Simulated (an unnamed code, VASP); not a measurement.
## MgSe in VASP and in the unnamed code

```
Mg Se
1.0
     4.25540    0.00000    0.00000
    -2.12770    3.68528    0.00000
     0.00000    0.00000    6.86547
Mg Se
2 2
Direct
  0.66667 0.33333 0.49812
  0.33333 0.66667 0.99812
  0.66667 0.33333 0.87688
  0.33333 0.66667 0.37688
```

Alike in both runs: task electric field gradients; functional PBE; k mesh 7 × 7 × 4; occupations fermi-dirac, width 0.02 eV; no spin polarisation.

|  | VASP | unnamed code |
| --- | --- | --- |
| version | VASP 6.6.1 | unnamed code |
| potentials or method | VASP PAW PBE potentials, release 64 (Mg, Se) | PAW with the unnamed code's default frozen-core files, scalar-relativistic |
| plane-wave cutoff (eV) | 520 | 420 |
| valence electrons in the cell | 16 | 52 |

The unnamed code gave:

| Quantity | Value |
| --- | --- |
| gap on the k mesh at the Fermi level (eV) | 2.56 |
| pressure (GPa) | 0.0 |
| size of Vzz on the site where it differs most (V/Å²) | 1.7 |

Question: What did VASP give for the same quantities?

Answer: gap on the k mesh at the Fermi level (eV): 2.55; pressure (GPa): 0.0; size of Vzz on the site where it differs most (V/Å²): 1.5.

VASP's potentials hold 16 valence electrons a cell and the unnamed code's 52, so a difference there can come from the potentials and not from the codes.

Run times:

|  | VASP | unnamed code |
| --- | --- | --- |
| wall time | not given | 2.7 s |
| run on | 1 core | 1 thread |
| processor | Intel Xeon Platinum 8488C (Sapphire Rapids) | AMD EPYC 9R05 (Zen 5) |
| launch command | `mpirun -np 1 vasp_std > vasp.out` | `dft run input.yaml --threads 1 --pin off --max-ram 3072MiB --backend cpu --events-out ev --progress --plain --runs-dir out` |

Each run was timed once on a shared host, so it is rough. A run may also have computed things that aren't shown. The unnamed code was a development build.
